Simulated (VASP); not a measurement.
The system is N.

```
N
1.0
     5.81510    0.00000    0.00000
     0.00000    5.81510    0.00000
     0.00000    0.00000    5.81510
N
8
Direct
  0.04586 0.45414 0.54586
  0.45414 0.54586 0.04586
  0.54586 0.04586 0.45414
  0.95414 0.95414 0.95414
  0.93610 0.56390 0.43610
  0.56390 0.43610 0.93610
  0.43610 0.93610 0.56390
  0.06390 0.06390 0.06390
```

Base run:

```yaml
Program: VASP 6.6.1
Functional: BLYP
Potentials_or_basis: VASP PAW PBE potentials, release 64 (N)
Cutoff: 520 eV
k_mesh: 5 × 5 × 5
Occupations: gaussian, width 0.05 eV
Spin: no spin polarisation
```

Its results: band gap on the k mesh 7.49 eV (least direct gap 7.51 eV); pressure 1.2 GPa; largest force 0.717 eV/Å.

Task: The run is repeated on the same cell with these changes: functional from BLYP to PBE; occupations from gaussian, width 0.05 eV to gaussian, width 0.1 eV. What comes out?

Result: Band gap on the k mesh 7.43 eV (least direct gap 7.44 eV); pressure 1.4 GPa; largest force 1.123 eV/Å.

Caveats: the standard files for N, O and F lose accuracy on very short bonds; this functional lacks dispersion, which holds the molecules together, so the pressure and a relaxed volume are unreliable; an odd mesh through Γ misses points on the zone boundary, where band edges can lie; the PAW data sets were made with another functional, which shifts forces and pressure a little (at least some runs); forces of over 1 eV/Å act on the atoms, so gaps and moduli don't describe the material at rest (at least some runs).

Wall time of the runs with 8 atoms in the input: PBE single point, 75 s; BLYP single point, 96 s. They ran on one MPI rank of Intel Xeon Platinum 8259CL (Skylake/Cascade Lake). Launch command: `mpirun -np 1 vasp_std > vasp.out`. The times give a sense of scale, and aren't a controlled comparison. The hosts were shared with other jobs.
